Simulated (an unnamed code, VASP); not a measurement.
One calculation of AgI, two programs

POSCAR

```
AgI
1.0
    4.6728181488      0.0000000000      0.0000000000
   -2.3364090744      4.0467792242      0.0000000000
    0.0000000000      0.0000000000      7.5539123025
Ag I
2 2
Direct
    0.6666666667      0.3333333333      0.6259992881
    0.3333333333      0.6666666667      0.1259992881
    0.6666666667      0.3333333333      0.0040007119
    0.3333333333      0.6666666667      0.5040007119
```

INCAR.step1

```
SYSTEM = AgI
ALGO = Normal ; EDIFF = 1E-5
ENCUT = 550 ; GGA = PE
GGA_COMPAT = .False. ; ISMEAR = 0
LASPH = .True. ; LCHARG = .False.
LREAL = .False. ; LWAVE = .True.
NBANDS = 26 ; NELM = 120
PREC = Accurate ; SIGMA = 0.01
```

The input INCAR.step2:

```
SYSTEM = AgI
ALGO = Normal ; EDIFF = 1E-6
ENCUT = 550 ; GGA_COMPAT = .False.
ISIF = 2 ; ISMEAR = 0
ISTART = 1 ; LASPH = .True.
LCHARG = .False. ; LMIXTAU = .True.
LREAL = .False. ; LWAVE = .False.
METAGGA = R2SCAN ; NBANDS = 26
NELM = 120 ; PREC = Accurate
SIGMA = 0.01
```

The input KPOINTS:

```
k-points
0
Gamma
  6 6 4
  0 0 0
```

Input for the unnamed code:

```yaml
crystal:
  lattice:
    - [4.67281814885, 0.0, 0.0]
    - [-2.33640907443, 4.04677922417, 0.0]
    - [0.0, 0.0, 7.55391230252]
  atoms:
    - { symbol: Ag, position: [0.666666666667, 0.333333333333, 0.625999288117] }
    - { symbol: Ag, position: [0.333333333333, 0.666666666667, 0.125999288117] }
    - { symbol: I, position: [0.666666666667, 0.333333333333, 0.004000711883] }
    - { symbol: I, position: [0.333333333333, 0.666666666667, 0.504000711883] }
kpoints:
  mp_grid: { grid: [6, 6, 4] }
scf:
  occupations: { method: fixed }
  convergence: { dr2_threshold: 1.0e-10 }
hamiltonian:
  xc: r2scan
  pseudopotentials: { kind: paw }
output:
  forces: true
  stress: true
  eigenstates:
    kpoints:
      - [0.0, 0.0, 0.0]
      - [0.0, 0.0, -0.5]
      - [-0.5, 0.0, 0.0]
      - [-0.5, 0.5, 0.0]
      - [0.0, -0.5, 0.0]
      - [-0.5, 0.0, -0.5]
      - [-0.5, 0.5, -0.5]
      - [0.0, -0.5, -0.5]
  eigenvalues: true
```

Change from the starting cell: film at in-plane strain +0.005.

Alike in both runs: task single point; functional r2SCAN; k mesh 6 × 6 × 4; no spin polarisation.

```csv
,VASP,unnamed code
version,VASP 6.6.1,unnamed code
potentials or method,"VASP PAW PBE potentials, release 64 (Ag, I)","PAW with the unnamed code's default frozen-core files, scalar-relativistic"
plane-wave cutoff (eV),550,500
occupations,"gaussian, width 0.01 eV",fixed
valence electrons in the cell,36,72
```

|  | VASP | unnamed code | unnamed code less VASP |
| --- | --- | --- | --- |
| gap on the k mesh at the Fermi level (eV) | 1.84 | 1.87 | +0.032 |
| pressure (GPa) | -0.2 | -0.1 | +0.11 |
| traceless stress, the component that is largest in VASP (GPa) | 0.11 | 0.11 | -0.004 |

VASP's potentials were made for PBE, not for r2SCAN. VASP's potentials hold 36 valence electrons a cell and the unnamed code's 72, so a difference there can come from the potentials and not from the codes.

Neither program's run includes spin-orbit coupling.

Cost of the runs:

|  | unnamed code | VASP |
| --- | --- | --- |
| wall time | 24 s | not given |
| run on | 1 thread | 1 core |
| processor | Intel Xeon Platinum 8488C (Sapphire Rapids) | virtual AMD Turin |
| launch command | `dft run input.yaml --threads 1 --pin off --max-ram 3072MiB --backend cpu --events-out ev --progress --plain --runs-dir out` | `mpirun -np 1 vasp_std > vasp.out` |

Each run was timed once on a shared host, so it is rough. A time includes anything else that the run computed. The unnamed code was a development build. These times show the scale of the cost.
